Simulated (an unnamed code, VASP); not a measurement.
# AgI: VASP beside the unnamed code

Contents of INCAR:

```
PREC     = Accurate       # precision mode
ENCUT    = 500            # plane-wave cutoff, eV
EDIFF    = 1E-6           # SCF threshold, eV
ISMEAR   = -1             # smearing method
SIGMA    = 0.05           # smearing width, eV
LREAL    = False          # projectors in reciprocal space
LASPH    = True           # aspherical terms in the spheres
NELM     = 120            # most SCF steps
ALGO     = Normal         # electronic algorithm
ISIF     = 2              # what is computed and relaxed
LWAVE    = False          # write WAVECAR
LCHARG   = False          # write CHGCAR
NBANDS   = 16             # bands
GGA_COMPAT= False
```

The input KPOINTS:

```
regular mesh
0
Gamma
  7 7 7
```

The input POSCAR:

```
AgI
1.0
    0.0000000000      3.1927581514      3.1927581514
    3.1927581514      0.0000000000      3.1927581514
    3.1927581514      3.1927581514      0.0000000000
I Ag
1 1
Direct
    0.7500000000      0.7500000000      0.7500000000
    0.0000000000      0.0000000000      0.0000000000
```

File input.yaml:

```yaml
crystal:
  lattice:
    - [0.0, 3.1927581514, 3.1927581514]
    - [3.1927581514, 0.0, 3.1927581514]
    - [3.1927581514, 3.1927581514, 0.0]
  atoms:
    - { symbol: I, position: [0.75, 0.75, 0.75] }
    - { symbol: Ag, position: [0.0, 0.0, 0.0] }
hamiltonian:
  xc: lda
  pseudopotentials: { kind: paw }
kpoints:
  mp_grid: { grid: [7, 7, 7] }
scf:
  occupations: { method: fermi_dirac, width: 0.05 }
output:
  forces: true
  stress: true
  eigenvalues: true
```

Alike in both runs: task single point; functional LDA; k mesh 7 × 7 × 7; occupations fermi-dirac, width 0.05 eV; no spin polarisation.

|  | VASP | unnamed code |
| --- | --- | --- |
| version | VASP 6.6.1 | unnamed code |
| potentials or method | VASP PAW LDA potentials, release 64 (I, Ag) | unnamed-code PAW |
| plane-wave cutoff (eV) | 500 | 420 |
| valence electrons in the cell | 18 | 36 |

|  | VASP | unnamed code | unnamed code less VASP |
| --- | --- | --- | --- |
| gap on the k mesh at the Fermi level (eV) | 1.09 | 1.06 | -0.035 |
| least direct gap on the mesh (eV) | 1.09 | 1.06 | -0.035 |
| pressure (GPa) | -0.7 | -0.7 | -0.02 |

LDA's correlation is that of Perdew and Zunger in VASP and of Perdew and Wang (1992) in the unnamed code. VASP's potentials hold 18 valence electrons a cell and the unnamed code's 36, so a difference there can come from the potentials and not from the codes.

Neither program's run includes spin-orbit coupling. Noted on the unnamed code's run: odd divisions of the mesh miss points on the zone boundary, where band edges often lie, so the gap on the mesh can be too wide.

Time and hardware:

|  | VASP | unnamed code |
| --- | --- | --- |
| wall time | not given | 6.6 s |
| run on | 1 core | 2 threads |
| processor | Intel Xeon 8259CL | Intel Xeon at 2.5 GHz (Skylake/Cascade Lake) |
| launch command | `mpirun -np 1 vasp_std > vasp.out` | `dft run input.yaml --threads 2 --pin off --max-ram 5632MiB --backend cpu --events-out ev --progress --plain --runs-dir out` |

Each run was timed once on a host shared with other jobs, which can slow it. A time includes anything else that the run computed. The unnamed code was a development build.
